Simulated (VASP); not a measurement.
# Tb3YPb (P-62m) in VASP: relaxation of cell and atoms with PBE

Aim: the relaxation of cell and atoms of Tb3YPb with PBE.

All numbers are computed with VASP 6.6.1; they aren't measurements. Logs are shortened: lines on timing, memory, paths and dates and some standing lists are left out, and cuts for length are marked.

## 1. The cell of the first run

The structure is hexagonal, space group P-62m (No. 189). The conventional cell has a = 4.982 Å, b = 4.982 Å, c = 7.252 Å, α = 90.00°, β = 90.00°, γ = 120.00°. Within 3.1 Å of Tb (site symmetry m2m) lie 2 Pb at 2.34 to 2.64 Å and 4 Tb at 2.50 Å. Y (site symmetry -62m) has 2 Pb at 3.63 Å and 12 Tb at 4.32 to 4.48 Å and 6 Y at 4.98 Å within 5.0 Å. Pb (site symmetry -62m) has 6 Tb at 2.34 to 2.64 Å within 3.1 Å.

The cell was generated, and may not be a known phase.

## 2. Relaxation of cell and atoms, PBE

INCAR reads:

```
ALGO     = Normal         # electronic algorithm
EDIFF    = 1E-7           # SCF threshold, eV
EDIFFG   = -0.08          # ionic threshold
ENCUT    = 500            # plane-wave cutoff, eV
GGA      = PE             # functional
GGA_COMPAT= F            
IBRION   = 2              # ionic algorithm
ISIF     = 3              # what is computed and relaxed
ISMEAR   = 0              # smearing method
LASPH    = T              # aspherical terms in the spheres
LCHARG   = F              # write CHGCAR
LMAXMIX  = 6              # l up to which the mixer works
LREAL    = F              # projectors in reciprocal space
LWAVE    = F              # write WAVECAR
NELM     = 200            # most SCF steps
NELMIN   = 4            
NSW      = 36             # ionic steps
PREC     = Accurate       # precision mode
SIGMA    = 0.2            # smearing width, eV
```

KPOINTS reads:

```
k-points
0
Gamma
  4 4 3
```

POSCAR reads:

```
Tb3YPb
1.0
    4.9815196700      0.0000000000      0.0000000000
   -2.4907598300      4.3141225800      0.0000000000
    0.0000000000      0.0000000000      7.2517360500
Tb Y Pb
3 1 1
Direct
    0.4705874400      0.0000000000      0.5000000000
    0.0000000000      0.4705874400      0.5000000000
    0.5294125600      0.5294125600      0.5000000000
    0.0000000000      0.0000000000      0.0000000000
    0.0000000000      0.0000000000      0.5000000000
```

Potentials or basis: VASP PAW PBE potentials, release 64 (Tb_3, Y_sv, Pb_d), 4f in core.

Started as:

```bash
> cat potpaw_PBE.64/Tb_3/POTCAR potpaw_PBE.64/Y_sv/POTCAR potpaw_PBE.64/Pb_d/POTCAR > POTCAR
> mpirun -np 1 vasp_std > vasp.out
```

OUTCAR:

```text
EDIFF = 1E-7
   EDIFFG = -0.08
   ENCUT = 500
   GGA = PE
   IBRION = 2
   ISIF = 3
   ISMEAR = 0
   LASPH = T
   LREAL = F
   NELM = 200
   NELMIN = 4
   NSW = 36
   PREC = Accurate

 ion  position               nearest neighbor table
   1  0.471  0.000  0.500-   5 2.34   3 2.50   3 2.50   2 2.50   2 2.50   5 2.64
   2  0.000  0.471  0.500-   5 2.34   1 2.50   3 2.50   1 2.50   3 2.50   5 2.64
   3  0.529  0.529  0.500-   5 2.34   1 2.50   1 2.50   2 2.50   2 2.50   5 2.64
   4  0.000  0.000  0.000-   5 3.63   5 3.63
   5  0.000  0.000  0.500-   2 2.34   3 2.34   1 2.34   2 2.64   3 2.64   1 2.64   4 3.63   4 3.63

  LATTYP: Found a hexagonal cell.
 ALAT       =     4.9815196700
 C/A-ratio  =     1.4557276756

  Lattice vectors:

 A1 = (   4.9815196700,   0.0000000000,   0.0000000000)
 A2 = (  -2.4907598300,   4.3141225800,   0.0000000000)
 A3 = (   0.0000000000,   0.0000000000,   7.2517360500)

Analysis of symmetry for initial positions (statically):
=====================================================================
 Subroutine PRICEL returns:
 Original cell was already a primitive cell.

 Routine SETGRP: Setting up the symmetry group for a
 hexagonal supercell.

 Subroutine GETGRP returns: Found 12 space group operations
 (whereof 12 operations were pure point group operations)
 out of a pool of 24 trial point group operations.

The static configuration has the point symmetry D_3h.

Analysis of symmetry for dynamics (positions and initial velocities):
=====================================================================
 Subroutine PRICEL returns:
 Original cell was already a primitive cell.

 Routine SETGRP: Setting up the symmetry group for a
 hexagonal supercell.

 Subroutine GETGRP returns: Found 12 space group operations
 (whereof 12 operations were pure point group operations)
 out of a pool of 24 trial point group operations.

The dynamic configuration has the point symmetry D_3h.

 Subroutine INISYM returns: Found 12 space group operations
 (whereof 12 operations are pure point group operations),
 and found     1 'primitive' translations

----------------------------------------------------------------------------------------

                                     Primitive cell

  volume of cell :     155.8462

  direct lattice vectors                    reciprocal lattice vectors
     4.981519670  0.000000000  0.000000000     0.200741956  0.115898422  0.000000000
    -2.490759830  4.314122580  0.000000000     0.000000000  0.231796844  0.000000000
     0.000000000  0.000000000  7.251736050     0.000000000  0.000000000  0.137898014

  length of vectors
[... 60 lines left out ...]
   NGXF,Y,Z  is equivalent  to a cutoff of  24.03, 24.03, 24.76 a.u.
 SYSTEM =  unknown system
   PREC   = accura    normal or accurate (medium, high low for compatibility)
   ISTART =      0    job   : 0-new  1-cont  2-samecut
   ICHARG =      2    charge: 1-file 2-atom 10-const
   ISPIN  =      1    spin polarized calculation?
   LNONCOLLINEAR =      F non collinear calculations
   LSORBIT =      F    spin-orbit coupling
   LASPH  =      T    aspherical Exc in radial PAW
   ENCUT  =  500.0 eV  36.75 Ry    6.06 a.u.   9.08  9.08 13.22*2*pi/ulx,y,z
   NELM   =    200;   NELMIN=  4; NELMDL= -5     # of ELM steps
   EDIFF  = 0.1E-06   stopping-criterion for ELM
   LREAL  =      F    real-space projection
   EDIFFG = -.8E-01   stopping-criterion for IOM
   NSW    =     36    number of steps for IOM
   IBRION =      2    ionic relax: 0-MD 1-quasi-New 2-CG
   NFREE  =      1    steps in history (QN), initial steepest desc. (CG)
   ISIF   =      3    stress and relaxation
   ISYM   =      2    0-nonsym 1-usesym 2-fastsym
   POTIM  = 0.5000    time-step for ionic-motion
   TEBEG  =    0.0;   TEEND  =   0.0 temperature during run
   PSTRESS=    0.0 pullay stress
   NELECT =      52.0000    total number of electrons
   NUPDOWN=      -1.0000    fix difference up-down
   EMIN   =  10.00;   EMAX   =-10.00  energy-range for DOS
   EFERMI =   0.00;   METHOD = LEGACY
   ISMEAR =     0;   SIGMA  =   0.20  broadening in eV -4-tet -1-fermi 0-gaus
   EFERMI_NEDOS =   21; number of points for ismear=-14 and -15
   IALGO  =     38    algorithm
   IMIX   =      4    mixing-type and parameters
     AMIX     =   0.40;   BMIX     =  1.00
     AMIX_MAG =   1.60;   BMIX_MAG =  1.00
  volume/ion in A,a.u.               =      31.17       210.34
  Fermi-wavevector in a.u.,A,eV,Ry     =   1.135474  2.145735 17.542006  1.289301
  Thomas-Fermi vector in A             =   2.272179
   LORBIT       =      0    0 simple, 1 ext, 2 COOP (PROOUT), +10 PAW based schemes
   GGA     = PE    functional components
   LHFCALC =     F    Hartree Fock is set to
   AEXX    =    0.0000 exact exchange contribution
   IVDW    =     0    specifies the selected vdW correction
   LEPSILON=     F    determine dielectric tensor
   LRPA    =     F    only Hartree local field effects (RPA)
 conjugate gradient relaxation of ions
 non-spin polarized calculation
 Gauss-broadening in eV      SIGMA  =   0.20
  energy-cutoff  :      500.00
  volume of cell :      155.85
 maximum number of plane-waves:      3969
   NGX = 19   NGY = 19   NGZ = 27

--------------------------------------- Ionic step        1  -------------------------------------------

 number of electron      52.0000006 magnetization

 Free energy of the ion-electron system (eV)
  ---------------------------------------------------
  ext. energy  EPLUGINS =         0.00000000
  ---------------------------------------------------
  free energy    TOTEN  =        -4.31243714 eV

  energy without entropy =       -4.17062820  energy(sigma->0) =       -4.24153267

 E-fermi :   3.7236     XC(G=0):  -9.2917

 val. band max:        3.6861862299   @ k =   0.2500   0.0000   0.3333
 cond. band min:       3.7442140171   @ k =   0.2500   0.2500   0.3333
 fundamental gap:      0.0580277872
 Fermi energy:         3.7235879359
[... 659 lines left out ...]
  FREE ENERGIE OF THE ION-ELECTRON SYSTEM (eV)
  ---------------------------------------------------
  free  energy   TOTEN  =       -19.7170926450 eV

  energy  without entropy=      -19.5195685710  energy(sigma->0) =      -19.61833061

[... ionic steps 4 to 8 ...]

--------------------------------------- Ionic step        9  -------------------------------------------

 number of electron      51.9999989 magnetization

------------------------ aborting loop because EDIFF is reached ----------------------------------------
[... 73 lines left out ...]
--------------------------------------- Ionic step       11  -------------------------------------------

 number of electron      51.9999988 magnetization

 Free energy of the ion-electron system (eV)
  ---------------------------------------------------
  ext. energy  EPLUGINS =         0.00000000
  ---------------------------------------------------
  free energy    TOTEN  =       -20.84923047 eV

  energy without entropy =      -20.67434385  energy(sigma->0) =      -20.76178716

 E-fermi :   2.2541     XC(G=0):  -8.3300

 val. band max:        2.1758353950   @ k =   0.0000   0.0000   0.3333
 cond. band min:       2.2856989105   @ k =   0.2500   0.0000   0.3333
 fundamental gap:      0.1098635155
 Fermi energy:         2.2541470248
[... 302 lines left out ...]
  FREE ENERGIE OF THE ION-ELECTRON SYSTEM (eV)
  ---------------------------------------------------
  free  energy   TOTEN  =       -20.8492304699 eV

  energy  without entropy=      -20.6743438549  energy(sigma->0) =      -20.76178716

 reached required accuracy - stopping structural energy minimisation
```

OSZICAR:

```text
N       E                     dE             d eps       ncg     rms          rms(c)
DAV:   1     0.436287331335E+03    0.43629E+03   -0.25236E+04   496   0.160E+03
DAV:   2     0.196058960617E+02   -0.41668E+03   -0.40802E+03   510   0.466E+02
DAV:   3    -0.190233008134E+02   -0.38629E+02   -0.37579E+02   776   0.130E+02
[... 220 lines left out ...]
DAV:   7    -0.208492315050E+02   -0.23490E-04   -0.16019E-04   732   0.455E-02    0.518E-02
DAV:   8    -0.208492318346E+02   -0.32961E-06   -0.17741E-05   715   0.193E-02    0.123E-02
DAV:   9    -0.208492302112E+02    0.16234E-05   -0.52627E-06   778   0.123E-02    0.354E-03
DAV:  10    -0.208492304651E+02   -0.25385E-06   -0.33807E-07   599   0.252E-03    0.101E-03
DAV:  11    -0.208492304699E+02   -0.48231E-08   -0.27640E-08   318   0.118E-03
  11 F= -.20849230E+02 E0= -.20761787E+02  d E =-.108526E+01
```

CONTCAR:

```text
Tb3YPb
   1.00000000000000
     6.5056107068008311    0.0000000017085848   -0.0000000000000000
    -3.2528053453909926    5.6340241313987089   -0.0000000000000000
    -0.0000000000000000    0.0000000000000000    5.8559065265294308
  Tb              Y               Pb
     3     1     1
Direct
     0.4971643106365030    0.0000000000065917    0.5000000000000000
     0.9999999999991036    0.4971643106215267    0.5000000000000000
     0.5028356893643934    0.5028356893718817    0.5000000000000000
     0.0000000000000000    0.0000000000000000    0.0000000000000000
     0.0000000000000000    0.0000000000000000    0.5000000000000000

  0.00000000E+00  0.00000000E+00  0.00000000E+00
  0.00000000E+00  0.00000000E+00  0.00000000E+00
  0.00000000E+00  0.00000000E+00  0.00000000E+00
  0.00000000E+00  0.00000000E+00  0.00000000E+00
  0.00000000E+00  0.00000000E+00  0.00000000E+00
```

It took 15 min on 1 thread of Intel Xeon 6975P-C (Granite Rapids), shared host; peak memory 0.3 GiB.

Results:

| Item | Value |
| --- | --- |
| Free energy | -20.8492 eV |
| Relaxed volume | 42.93 Å³/atom |
| Relaxed cell | a = 6.506 Å, b = 6.506 Å, c = 5.856 Å, α = 90.00°, β = 90.00°, γ = 120.00° |
| Space group after relaxing (to 0.1 Å) | P6/mmm (No. 191) |
| Energy gained by relaxing | 3307.4 meV/atom |
| Ionic steps | 11 |
| Pressure after relaxing | -0.3 GPa |
| Largest force after relaxing | 0.041 eV/Å |
| Band gap on the k mesh | zero (bands 26 and 27 overlap by 0.71 eV) |

Forces in eV/Å, atoms in the order of the input:
```
Tb   0.041  0.000  0.000
Tb  -0.021  0.036  0.000
Tb  -0.021 -0.036  0.000
Y    0.000  0.000  0.000
Pb   0.000  0.000  0.000
```

Stress tensor (GPa, compression positive):
```
-0.30  0.00  0.00
 0.00 -0.30  0.00
 0.00  0.00 -0.21
```

The path:
| step | energy change (eV) | largest force (eV/Å) | pressure (GPa) | volume (Å³) |
| --- | --- | --- | --- | --- |
| 1 | 0.0000 | 3.9390 | 46.47 | 155.85 |
| 2 | -10.1728 | 0.0517 | -6.81 | 410.76 |
| 3 | -15.4047 | 0.0226 | -3.13 | 265.07 |
| 4 | -15.4330 | 0.0303 | -2.85 | 261.28 |
| 5 | -15.4510 | 0.0504 | -2.20 | 253.69 |
| 6 | -15.4515 | 0.0440 | -2.40 | 255.84 |
| 7 | -16.1789 | 0.0410 | -1.93 | 234.80 |
| 8 | -14.3738 | 0.0401 | 9.48 | 179.75 |
| 9 | -16.4374 | 0.0409 | -1.27 | 224.19 |
| 10 | -16.5247 | 0.0416 | 0.28 | 210.76 |
| 11 | -16.5368 | 0.0414 | -0.27 | 214.64 |

Final structure:
```
CELL_PARAMETERS angstrom
6.50561 0.00000 0.00000
-3.25281 5.63402 0.00000
0.00000 0.00000 5.85591
ATOMIC_POSITIONS crystal
Tb 0.49716 0.00000 0.50000
Tb 0.00000 0.49716 0.50000
Tb 0.50284 0.50284 0.50000
Y 0.00000 0.00000 0.00000
Pb 0.00000 0.00000 0.50000
```

Caveat: the k points lie up to 0.36 Å⁻¹ apart in the final cell, too coarse for converged energies and pressures of a metal; the volume moved by over 15 % at a fixed basis, so the end points are rough; spin-orbit coupling is left out, which moves the levels of the heavy elements; the 4f electrons are frozen in the core, so they carry no moment and show no levels; the relaxation stopped at a loose force limit of 0.08 eV/Å, so its end isn't a converged minimum. Spin polarisation is off, so any magnetic state and its effect on volume and gap are missing.

The gap in the log of VASP goes by the Fermi energy; the results here count the filled bands.